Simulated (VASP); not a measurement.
Hf2TaN4: single point with PBE

Hf2TaN4:

```
CELL_PARAMETERS angstrom
3.53428 0.00000 0.00000
0.00000 3.53428 0.00000
0.00000 0.00000 7.71812
ATOMIC_POSITIONS crystal
Hf 0.00000 0.50000 0.36180
Hf 0.50000 0.00000 0.63820
Ta 0.50000 0.50000 0.00000
N 0.00000 0.50000 0.86376
N 0.50000 0.00000 0.13624
N 0.50000 0.50000 0.50000
N 0.00000 0.00000 0.50000
```

The cell was generated, and may not be a known phase.

| Item | Value |
| --- | --- |
| Program | VASP 6.6.1 |
| Task | single point |
| Functional | PBE |
| Potentials or basis | VASP PAW PBE potentials, release 64 (Hf_pv, Ta_pv, N) |
| Cutoff | 600 eV |
| k mesh | 3 × 3 × 2 |
| Occupations | gaussian, width 0.15 eV |
| Spin | no spin polarisation |

```
Pressure               : -1.2 GPa
Largest force          : 0.291 eV/Å
Band gap on the k mesh : zero (an odd number of electrons rules out a gap without spin polarisation)
```

Forces in eV/Å, atoms in the order of the input:
```
Hf   0.000  0.000  0.291
Hf   0.000  0.000 -0.291
Ta   0.000  0.000  0.000
N    0.000  0.000 -0.062
N    0.000  0.000  0.062
N    0.000  0.000  0.000
N    0.000  0.000  0.000
```

Levels at points of the mesh, in eV from the Fermi level:
```csv
k point,band 22,band 23,band 24,band 25,band 26,band 27,band 28,band 29,band 30,band 31
"(0.00, 0.00, 0.00)",-2.07,-2.07,-1.16,-1.16,-0.27,1.56,1.59,2.34,2.53,3.04
"(0.00, 0.00, 0.50)",-2.27,-2.27,-1.02,-1.02,-0.45,1.31,1.63,2.44,2.93,3.60
```

It took 42 s on 1 thread of Intel Xeon 8481C (shared host), peak memory 0.23 GiB.

Caveat: the k points lie up to 0.59 Å⁻¹ apart, too coarse for converged energies and pressures of a metal; spin-orbit coupling is left out, which moves the levels of the heavy elements; an odd number of electrons without spin polarisation forces a metal; a magnetic or distorted state may lie lower.
